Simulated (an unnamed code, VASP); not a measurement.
## Two plane-wave programs on Ti6Ge

```
CELL_PARAMETERS angstrom
4.23374 0.00000 0.00000
0.00000 4.23374 0.00000
0.00000 0.00000 6.60988
ATOMIC_POSITIONS crystal
Ti 0.00000 0.00000 0.50000
Ti 0.00000 0.00000 0.00000
Ti 0.00000 0.50000 0.81230
Ti 0.50000 0.00000 0.81230
Ti 0.00000 0.50000 0.18770
Ti 0.50000 0.00000 0.18770
Ge 0.50000 0.50000 0.50000
```

Alike in both runs: task relaxation of cell and atoms; functional PBE; k mesh 4 × 4 × 3; occupations gaussian, width 0.2 eV; no spin polarisation.

```csv
,VASP,unnamed code
version,VASP 6.6.1,unnamed code
potentials or method,"VASP PAW PBE potentials, release 64 (Ti_sv, Ge_d)","scalar-relativistic, plane waves, PAW"
plane-wave cutoff (eV),600,420
valence electrons in the cell,86,86
```

|  | VASP | unnamed code | unnamed code less VASP |
| --- | --- | --- | --- |
| gap on the k mesh at the Fermi level, each at its own relaxed structure (eV) | none | none | - |
| relaxed volume (Å³/atom) | 17.55 | 17.70 | +0.155 |
| relaxed length of the cell vector where the two differ most in proportion (Å) | 4.334 | 4.353 | +0.0188 |

A gap of «none» marks a metal or a gap that the smearing closes.

The k mesh is coarse, so the values compare programs but aren't converged.

Time and hardware:

- unnamed code: 43 s of wall time on 1 thread of an Intel Xeon at 2.7 GHz, started by `dft run input.yaml --threads 1 --pin off --max-ram 2560MiB --backend cpu --events-out ev --progress --plain --runs-dir out`.

Each run was timed once on a shared host, so it is rough. The unnamed code's time covers its whole relaxation, of 5 steps. The unnamed code was a development build. These times show the scale of the cost.
